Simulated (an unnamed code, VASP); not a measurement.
One calculation of GaSb, two programs

```
Ga Sb
1.0
     4.34917    0.00000    0.00000
    -2.17458    3.76649    0.00000
     0.00000    0.00000   17.70515
Ga Sb
1 1
Direct
  0.33333 0.66667 0.26575
  0.66667 0.33333 0.22592
```

Alike in both runs: task single point; functional PBE; dispersion D3(BJ); k mesh 6 × 6 × 1; occupations gaussian, width 0.05 eV; no spin polarisation.

|  | VASP | unnamed code |
| --- | --- | --- |
| version | VASP 6.6.1 | unnamed code |
| potentials or method | VASP PAW PBE potentials, release 64 (Ga_d, Sb), cutoff 400 eV | scalar-relativistic, plane waves, PAW |
| valence electrons in the cell | 18 | 28 |

|  | VASP | unnamed code | unnamed code less VASP |
| --- | --- | --- | --- |
| gap on the k mesh at the Fermi level (eV) | 0.92 | 0.94 | +0.020 |
| least direct gap on the mesh (eV) | 0.92 | 0.94 | +0.020 |
| rms of the force components (eV/Å) | 0.012 | 0.003 | -0.0082 |

Atom by atom the forces differ by 0.008 eV/Å (rms over components). VASP's potentials hold 18 valence electrons a cell and the unnamed code's 28, so a difference there can come from the potentials and not from the codes.

Spin-orbit coupling is off throughout.

Cost of the runs:

- unnamed code: 3.5 s of wall time on 1 thread of an Arm Neoverse V2, started by `dft run input.yaml --threads 1 --pin off --max-ram 3072MiB --backend cpu --events-out ev --progress --plain --runs-dir out`.

Each run was timed once on a host shared with other jobs, which can slow it. A time includes anything else that the run computed. The unnamed code was a development build. These times show the scale of the cost.
